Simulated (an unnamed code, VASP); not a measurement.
BaCa2P2 in VASP and in the unnamed code

```
Ba Ca P
1.0
     7.61394    0.00000    0.00000
     0.00000    7.61394    0.00000
     0.00000    0.00000    4.36855
Ba Ca P
2 4 4
Direct
  0.00000 0.00000 0.00000
  0.50000 0.50000 0.00000
  0.17836 0.67836 0.50000
  0.32164 0.17836 0.50000
  0.82164 0.32164 0.50000
  0.67836 0.82164 0.50000
  0.37868 0.87868 0.00000
  0.12132 0.37868 0.00000
  0.62132 0.12132 0.00000
  0.87868 0.62132 0.00000
```

Alike in both runs: task single point; functional PBE; k mesh 4 × 4 × 4; occupations gaussian, width 0.1 eV; no spin polarisation.

|  | VASP | unnamed code |
| --- | --- | --- |
| version | VASP 6.6.1 | unnamed code |
| potentials or method | VASP PAW PBE potentials, release 64 (Ba_sv, Ca_sv, P) | scalar-relativistic, plane waves, PAW |
| plane-wave cutoff (eV) | 520 | 420 |
| valence electrons in the cell | 80 | 80 |

|  | VASP | unnamed code | unnamed code less VASP |
| --- | --- | --- | --- |
| gap on the k mesh at the Fermi level (eV) | none | none | - |
| pressure (GPa) | 4.5 | 4.0 | -0.54 |
| traceless stress, the component that is largest in VASP (GPa) | -4.29 | -4.03 | +0.261 |
| rms of the force components (eV/Å) | 0.338 | 0.309 | -0.0293 |

Atom by atom the forces differ by 0.034 eV/Å (rms over components). A gap of «none» marks a metal or a gap that the smearing closes. With one functional, cell and mesh, what is left measures potentials, basis and numerics.

Neither program's run includes spin-orbit coupling.

Cost of the runs:

|  | VASP | unnamed code |
| --- | --- | --- |
| wall time | not given | 22 s |
| run on | 1 core | 1 thread |
| processor | Intel Xeon 6975P-C (Granite Rapids) | Arm Neoverse V1 |
| launch command | `mpirun -np 1 vasp_std > vasp.out` | `dft run input.yaml --threads 1 --pin off --max-ram 2560MiB --backend cpu --events-out ev --progress --plain --runs-dir out` |

Each time is that of a single run on a host shared with other jobs, which can slow it. A run may also have computed things that aren't shown. The unnamed code was a development build. These times show the scale of the cost.
